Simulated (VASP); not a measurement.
Set up this calculation in VASP 6.6.1, as the native input.

```
Task                   : single point
Functional             : PBEsol
Potentials or basis    : VASP PAW PBE potentials, release 64 (Mg, Se)
Cutoff                 : 600 eV
k mesh                 : 8 × 8 × 8
Occupations            : gaussian, width 0.05 eV
Spin                   : no spin polarisation
Dipole correction      : no
Further INCAR settings : ALGO = Normal; EDIFF = 1e-06; NBANDS = 11
```

The structure of MgSe lies in POSCAR:

```
MgSe
1.0
    0.0000000000      2.9689276942      2.9689276942
    2.9689276942      0.0000000000      2.9689276942
    2.9689276942      2.9689276942      0.0000000000
Mg Se
1 1
Direct
    0.0000000000      0.0000000000      0.0000000000
    0.2500000000      0.2500000000      0.2500000000
```

The input as run:

INCAR

```
PREC = Accurate
ENCUT = 600
EDIFF = 1E-6
ISMEAR = 0
SIGMA = 0.05
LREAL = F
LASPH = T
NELM = 120
ALGO = Normal
ISIF = 2
LWAVE = F
LCHARG = F
GGA = PS
NBANDS = 11
GGA_COMPAT = F
```

KPOINTS

```
regular mesh
0
Gamma
  8 8 8
```

Potentials or basis: VASP PAW PBE potentials, release 64 (Mg, Se).

Run with:

```console
$ cat potpaw_PBE.64/Mg/POTCAR potpaw_PBE.64/Se/POTCAR > POTCAR
$ mpirun -np 1 vasp_std > vasp.out
```

Results of the run:

```
Pressure               : 0.0 GPa
Band gap on the k mesh : 2.52 eV, direct
```

Caveat: the PAW data sets were made with another functional, which shifts forces and pressure a little.

It took 13 s on 1 thread of Intel(R) Xeon(R) Platinum 8559C (Emerald Rapids) (shared host), peak memory 0.21 GiB.
